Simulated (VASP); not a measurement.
Input of a VASP 6.6.1 run:

INCAR

```
  PREC = Accurate
  ENCUT = 520
  EDIFF = 1E-6
  ISMEAR = -1
  SIGMA = 0.1
  LREAL = False
  LASPH = True
  NELM = 100
  ALGO = Fast
  ISIF = 2
  LWAVE = False
  LCHARG = False
  GGA = PE
  NBANDS = 39
```

File KPOINTS:

```
regular mesh
0
Gamma
  8 8 8
```

POSCAR

```
SrSn3Pd
1.0
    0.0000000000      4.7427220000      0.0000000000
    4.7427220000      0.0000000000      0.0000000000
    2.3713610000      2.3713610000     -5.5595790000
Sr Pd Sn
1 1 3
Direct
    0.0000000000      0.0000000000      0.0000000000
    0.6420000000      0.6420000000      0.7160000000
    0.7450000000      0.2450000000      0.5100000000
    0.2450000000      0.7450000000      0.5100000000
    0.4090000000      0.4090000000      0.1820000000
```

Potentials or basis: VASP PAW PBE potentials, release 64 (Sr_sv, Pd, Sn_d).

The run is started by

```console
$ cat potpaw_PBE.64/Sr_sv/POTCAR potpaw_PBE.64/Pd/POTCAR potpaw_PBE.64/Sn_d/POTCAR > POTCAR
$ mpirun -np 1 vasp_std > vasp.out
```

Q: Predict the pressure.

A: 5.6 GPa.

Q: Predict the largest force.

A: 0.380 eV/Å.

Stress tensor (GPa, compression positive):
```
5.85 0.00 0.00
0.00 5.85 0.00
0.00 0.00 5.08
```

Caveat: the cell stands under pressure.

Cost: the PBE single point behind this (5 atoms in its input) took 8.6 min (wall time) on one MPI rank of Intel Xeon Platinum 8259CL (Skylake/Cascade Lake). The host was shared with other jobs.
